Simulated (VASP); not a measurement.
# Rb (P6_3/mmc) in VASP: single point with PBE

Aim: the single point of Rb with PBE.

Everything below comes from runs of VASP 6.6.1. Logs are shortened: lines on timing, memory, paths and dates and some standing lists are left out, and cuts for length are marked.

### 1 The cell of the first run

Symmetry: P6_3/mmc, No. 194, hexagonal system. Conventional cell: a = 5.064 Å, b = 5.064 Å, c = 16.772 Å, α = 90.00°, β = 90.00°, γ = 120.00°.

This isn't the form of Rb at room conditions, which is bcc.

### 2 Single point, PBE

File INCAR:

```
PREC     = Accurate       # precision mode
ENCUT    = 520            # plane-wave cutoff, eV
EDIFF    = 1E-7           # SCF threshold, eV
ISMEAR   = 0              # smearing method
SIGMA    = 0.1            # smearing width, eV
LREAL    = False          # projectors in reciprocal space
LASPH    = True           # aspherical terms in the spheres
NELM     = 80             # most SCF steps
ALGO     = Normal         # electronic algorithm
ISIF     = 2              # what is computed and relaxed
LWAVE    = False          # write WAVECAR
LCHARG   = False          # write CHGCAR
GGA      = PE             # functional
NBANDS   = 26             # bands
```

File KPOINTS:

```
regular mesh
0
Gamma
  6 6 1
```

File POSCAR:

```
Rb
1.0
    5.0642142385      0.0000000000      0.0000000000
   -2.5321071193      4.3857381808      0.0000000000
    0.0000000000      0.0000000000     16.7716316738
Rb
4
Direct
    0.0000000000      0.0000000000      0.0000000000
    0.3333333333      0.6666666667      0.2500000000
    0.0000000000      0.0000000000      0.5000000000
    0.6666666667      0.3333333333      0.7500000000
```

Potentials or basis: VASP PAW PBE potentials, release 64 (Rb_sv).

Started as:

```sh
$ cat potpaw_PBE.64/Rb_sv/POTCAR > POTCAR
$ mpirun -np 1 vasp_std > vasp.out
```

OUTCAR:

```text
PREC = Accurate
   ENCUT = 520
   EDIFF = 1E-7
   ISMEAR = 0
   LREAL = False
   LASPH = True
   NELM = 80
   ISIF = 2
   GGA = PE

 ion  position               nearest neighbor table
   1  0.000  0.000  0.000-   2 5.11   4 5.11   4 5.11   2 5.11   4 5.11   2 5.11
   2  0.333  0.667  0.250-   1 5.11   3 5.11   1 5.11   3 5.11   1 5.11   3 5.11
   3  0.000  0.000  0.500-   2 5.11   4 5.11   4 5.11   2 5.11   4 5.11   2 5.11
   4  0.667  0.333  0.750-   1 5.11   3 5.11   1 5.11   3 5.11   1 5.11   3 5.11

  LATTYP: Found a hexagonal cell.
 ALAT       =     5.0642142385
 C/A-ratio  =     3.3117934755

  Lattice vectors:

 A1 = (   5.0642142385,   0.0000000000,   0.0000000000)
 A2 = (  -2.5321071193,   4.3857381808,   0.0000000000)
 A3 = (   0.0000000000,   0.0000000000,  16.7716316738)

Analysis of symmetry for initial positions (statically):
=====================================================================
 Subroutine PRICEL returns:
 Original cell was already a primitive cell.

 Routine SETGRP: Setting up the symmetry group for a
 hexagonal supercell.

 Subroutine GETGRP returns: Found 24 space group operations
 (whereof 12 operations were pure point group operations)
 out of a pool of 24 trial point group operations.

The static configuration has the point symmetry D_3d.
 The point group associated with its full space group is D_6h.

Analysis of symmetry for dynamics (positions and initial velocities):
=====================================================================
 Subroutine PRICEL returns:
 Original cell was already a primitive cell.

 Routine SETGRP: Setting up the symmetry group for a
 hexagonal supercell.

 Subroutine GETGRP returns: Found 24 space group operations
 (whereof 12 operations were pure point group operations)
 out of a pool of 24 trial point group operations.

The dynamic configuration has the point symmetry D_3d.
 The point group associated with its full space group is D_6h.

 Subroutine INISYM returns: Found 24 space group operations
 (whereof 12 operations are pure point group operations),
 and found     1 'primitive' translations

----------------------------------------------------------------------------------------

                                     Primitive cell

  volume of cell :     372.5033

  direct lattice vectors                    reciprocal lattice vectors
     5.064214238  0.000000000  0.000000000     0.197464000  0.114005894  0.000000000
    -2.532107119  4.385738181  0.000000000     0.000000000  0.228011787  0.000000000
     0.000000000  0.000000000 16.771631674     0.000000000  0.000000000  0.059624491

  length of vectors
     5.064214238  5.064214239 16.771631674     0.228011787  0.228011787  0.059624491

  position of ions in fractional coordinates (direct lattice)
     0.000000000  0.000000000  0.000000000
     0.333333333  0.666666667  0.250000000
     0.000000000  0.000000000  0.500000000
     0.666666667  0.333333333  0.750000000

  ion indices of the primitive-cell ions
   primitive index   ion index
                 1           1
                 2           2
                 3           3
                 4           4

----------------------------------------------------------------------------------------

 KPOINTS: regular mesh

Automatic generation of k-mesh.
 Grid dimensions read from file:
 generate k-points for:    6    6    1

 Generating k-lattice:

  Cartesian coordinates                     Fractional coordinates (reciprocal lattice)
     0.032910667  0.019000982  0.000000000     0.166666667  0.000000000  0.000000000
     0.000000000  0.038001965  0.000000000     0.000000000  0.166666667  0.000000000
     0.000000000  0.000000000  0.059624491     0.000000000  0.000000000  1.000000000

  Length of vectors
     0.038001965  0.038001965  0.059624491

  Shift w.r.t. Gamma in fractional coordinates (k-lattice)
     0.000000000  0.000000000  0.000000000

 Subroutine IBZKPT returns following result:
 ===========================================

 Found      7 irreducible k-points:

 Following reciprocal coordinates:
            Coordinates               Weight
  0.000000  0.000000  0.000000      1.000000
  0.166667 -0.000000  0.000000      6.000000
  0.333333 -0.000000  0.000000      6.000000
  0.500000 -0.000000  0.000000      3.000000
  0.166667  0.166667  0.000000      6.000000
  0.333333  0.166667  0.000000     12.000000
  0.333333  0.333333  0.000000      2.000000
   k-points           NKPTS =      7   k-points in BZ     NKDIM =      7   number of bands    NBANDS=     26
   number of dos      NEDOS =    301   number of ions     NIONS =      4
   total plane-waves  NPLWV = 201600
   dimension x,y,z NGX =    40 NGY =   40 NGZ =  126
   dimension x,y,z NGXF=    80 NGYF=   80 NGZF=  252
   ions per type =               4
   NGX,Y,Z   is equivalent  to a cutoff of  13.13, 13.13, 12.49 a.u.
   NGXF,Y,Z  is equivalent  to a cutoff of  26.26, 26.26, 24.98 a.u.
 SYSTEM =  unknown system
   PREC   = accura    normal or accurate (medium, high low for compatibility)
   ISTART =      0    job   : 0-new  1-cont  2-samecut
   ICHARG =      2    charge: 1-file 2-atom 10-const
   ISPIN  =      1    spin polarized calculation?
   LNONCOLLINEAR =      F non collinear calculations
   LSORBIT =      F    spin-orbit coupling
   LASPH  =      T    aspherical Exc in radial PAW
   ENCUT  =  520.0 eV  38.22 Ry    6.18 a.u.   9.42  9.42 31.18*2*pi/ulx,y,z
   NELM   =     80;   NELMIN=  2; NELMDL= -5     # of ELM steps
   EDIFF  = 0.1E-06   stopping-criterion for ELM
   LREAL  =      F    real-space projection
   EDIFFG = 0.1E-05   stopping-criterion for IOM
   NSW    =      0    number of steps for IOM
   IBRION =     -1    ionic relax: 0-MD 1-quasi-New 2-CG
   NFREE  =      0    steps in history (QN), initial steepest desc. (CG)
   ISIF   =      2    stress and relaxation
   ISYM   =      2    0-nonsym 1-usesym 2-fastsym
   POTIM  = 0.5000    time-step for ionic-motion
   TEBEG  =    0.0;   TEEND  =   0.0 temperature during run
   PSTRESS=    0.0 pullay stress
   NELECT =      36.0000    total number of electrons
   NUPDOWN=      -1.0000    fix difference up-down
   EMIN   =  10.00;   EMAX   =-10.00  energy-range for DOS
   EFERMI =   0.00;   METHOD = LEGACY
   ISMEAR =     0;   SIGMA  =   0.10  broadening in eV -4-tet -1-fermi 0-gaus
   EFERMI_NEDOS =   21; number of points for ismear=-14 and -15
   IALGO  =     38    algorithm
   IMIX   =      4    mixing-type and parameters
     AMIX     =   0.40;   BMIX     =  1.00
     AMIX_MAG =   1.60;   BMIX_MAG =  1.00
  volume/ion in A,a.u.               =      93.13       628.44
  Fermi-wavevector in a.u.,A,eV,Ry     =   0.751275  1.419704  7.679321  0.564414
  Thomas-Fermi vector in A             =   1.848219
   LORBIT       =      0    0 simple, 1 ext, 2 COOP (PROOUT), +10 PAW based schemes
   GGA     = PE    functional components
   LHFCALC =     F    Hartree Fock is set to
   AEXX    =    0.0000 exact exchange contribution
   IVDW    =     0    specifies the selected vdW correction
   LEPSILON=     F    determine dielectric tensor
   LRPA    =     F    only Hartree local field effects (RPA)
 non-spin polarized calculation
 Gauss-broadening in eV      SIGMA  =   0.10
  energy-cutoff  :      520.00
  volume of cell :      372.50
 maximum number of plane-waves:     10072
 NGX is ok and might be reduce to    40

 number of electron      36.0000000 magnetization

 Free energy of the ion-electron system (eV)
  ---------------------------------------------------
  ext. energy  EPLUGINS =         0.00000000
  ---------------------------------------------------
  free energy    TOTEN  =        -3.81359926 eV

  energy without entropy =       -3.80277286  energy(sigma->0) =       -3.80818606

 E-fermi :   0.0724     XC(G=0):  -5.4096

 val. band max:        0.0622076711   @ k =   0.0000   0.0000   0.0000
 cond. band min:       0.1930718378   @ k =   0.5000  -0.0000   0.0000
 fundamental gap:      0.1308641667
 Fermi energy:         0.0723937170

 k-point     1 :       0.0000    0.0000    0.0000
  band No.  band energies     occupation
      1     -28.9476      2.00000
      2     -28.9467      2.00000
      3     -28.9450      2.00000
      4     -28.9440      2.00000
      5     -13.0760      2.00000
      6     -13.0363      2.00000
[... 18 lines left out ...]
     25       3.3814      0.00000
     26       3.4662      0.00000

 k-point     2 :       0.1667   -0.0000    0.0000
  band No.  band energies     occupation
      1     -28.9469      2.00000
      2     -28.9461      2.00000
      3     -28.9444      2.00000
      4     -28.9436      2.00000
      5     -13.0687      2.00000
      6     -13.0394      2.00000
[... 18 lines left out ...]
     25       2.8056      0.00000
     26       2.8194      0.00000

 k-point     3 :       0.3333   -0.0000    0.0000
  band No.  band energies     occupation
      1     -28.9453      2.00000
      2     -28.9449      2.00000
      3     -28.9432      2.00000
      4     -28.9428      2.00000
      5     -13.0634      2.00000
      6     -13.0634      2.00000
[... 18 lines left out ...]
     25       2.1938      0.00000
     26       2.2589      0.00000

 k-point     4 :       0.5000   -0.0000    0.0000
  band No.  band energies     occupation
      1     -28.9445      2.00000
      2     -28.9443      2.00000
      3     -28.9426      2.00000
      4     -28.9424      2.00000
      5     -13.0800      2.00000
      6     -13.0778      2.00000
[... 18 lines left out ...]
     25       1.7973      0.00000
     26       2.0457      0.00000

 k-point     5 :       0.1667    0.1667    0.0000
  band No.  band energies     occupation
      1     -28.9457      2.00000
      2     -28.9452      2.00000
      3     -28.9435      2.00000
      4     -28.9430      2.00000
      5     -13.0563      2.00000
      6     -13.0520      2.00000
[... 18 lines left out ...]
     25       2.1652      0.00000
     26       2.2909      0.00000

 k-point     6 :       0.3333    0.1667    0.0000
  band No.  band energies     occupation
      1     -28.9445      2.00000
      2     -28.9443      2.00000
      3     -28.9426      2.00000
      4     -28.9424      2.00000
      5     -13.0707      2.00000
      6     -13.0688      2.00000
[... 18 lines left out ...]
     25       1.8827      0.00000
     26       2.0645      0.00000

 k-point     7 :       0.3333    0.3333    0.0000
  band No.  band energies     occupation
      1     -28.9440      2.00000
      2     -28.9440      2.00000
      3     -28.9423      2.00000
      4     -28.9423      2.00000
      5     -13.0613      2.00000
      6     -13.0557      2.00000
[... 18 lines left out ...]
     25       1.2366      0.00000
     26       1.8820      0.00000

------------------------ aborting loop because EDIFF is reached ----------------------------------------

  FORCE on cell =-STRESS in cart. coord.  units (eV):
  Direction    XX          YY          ZZ          XY          YZ          ZX
  --------------------------------------------------------------------------------------
  -------------------------------------------------------------------------------------
  Total        0.0851875      0.0851875     -0.6315958     -0.0000000      0.0000000      0.0000000
  in kB        0.3664009      0.3664009     -2.7165627     -0.0000000      0.0000000      0.0000000
  external PRESSURE =      -0.6612536 kB  Pullay stress =       0.0000000 kB

 VOLUME and BASIS-vectors are now :
 -----------------------------------------------------------------------------
  energy-cutoff  :      520.00
  volume of cell :      372.50
      direct lattice vectors                 reciprocal lattice vectors
     5.064214238  0.000000000  0.000000000     0.197464000  0.114005894  0.000000000
    -2.532107119  4.385738181  0.000000000     0.000000000  0.228011787  0.000000000
     0.000000000  0.000000000 16.771631674     0.000000000  0.000000000  0.059624491

 POSITION                                       TOTAL-FORCE (eV/Angst)
 -----------------------------------------------------------------------------------
      0.00000      0.00000      0.00000         0.000000      0.000000      0.000000
     -0.00000      2.92383      4.19291         0.000000      0.000000      0.000000
      0.00000      0.00000      8.38582         0.000000      0.000000      0.000000
      2.53211      1.46191     12.57872        -0.000000     -0.000000     -0.000000
 -----------------------------------------------------------------------------------
    total drift:                                0.000000      0.000000      0.000000

  FREE ENERGIE OF THE ION-ELECTRON SYSTEM (eV)
  ---------------------------------------------------
  free  energy   TOTEN  =        -3.8135992594 eV

  energy  without entropy=       -3.8027728625  energy(sigma->0) =       -3.80818606
```

Run time: 45 s. Hardware: 1 thread of Intel Xeon 6975P-C (Granite Rapids), shared host; peak memory 0.45 GiB.

What came out:

| Property | Result |
| --- | --- |
| Free energy | -3.8136 eV |
| Pressure | -0.1 GPa |
| Band gap on the k mesh | zero (bands 18 and 19 overlap by 2.06 eV) |

Caveat: the k points lie up to 0.37 Å⁻¹ apart, too coarse for converged energies and pressures of a metal.

The gap in the log of VASP goes by the Fermi energy; the results here count the filled bands.